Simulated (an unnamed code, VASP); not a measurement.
**O: VASP beside the unnamed code**

```
O
1.0
     9.00000    0.00000    0.00000
     0.00000    9.50000    0.00000
     0.00000    0.00000   10.00000
O
2
Direct
  0.50000 0.50000 0.43950
  0.50000 0.50000 0.56050
```

Alike in both runs: functional PBEsol; k mesh 1 × 1 × 1; occupations fermi-dirac, width 0.02 eV; collinear spin.

The unnamed code relaxed the structure, and its values are those at the end. VASP's run is a single point on that final structure, the one shown.

|  | VASP | unnamed code |
| --- | --- | --- |
| version | VASP 6.6.1 | unnamed code |
| potentials or method | VASP PAW PBE potentials, release 64 (O), cutoff 520 eV | plane waves, PAW |
| valence electrons in the cell | 12 | 12 |

```tsv
	VASP	unnamed code	unnamed code less VASP
rms of the force components (eV/Å)	0.794	0.000	-0.7942
net moment per atom (μB)	1.00	1.00	0.000
size of the moment on the site where the two differ most (μB)	0.81	0.55	-0.255
```

VASP's potentials were made for PBE, not for PBEsol. Site moments also hang on the region over which each program counts them. One of these differences is far larger than is usual between the two programs; its cause wasn't traced. The functional is the same, so the differences come from potentials, cutoffs and numerics. The unnamed code's warnings: end state compared, stress scf threshold loose.

Noted on VASP's run: the standard files for N, O and F lose accuracy on very short bonds.
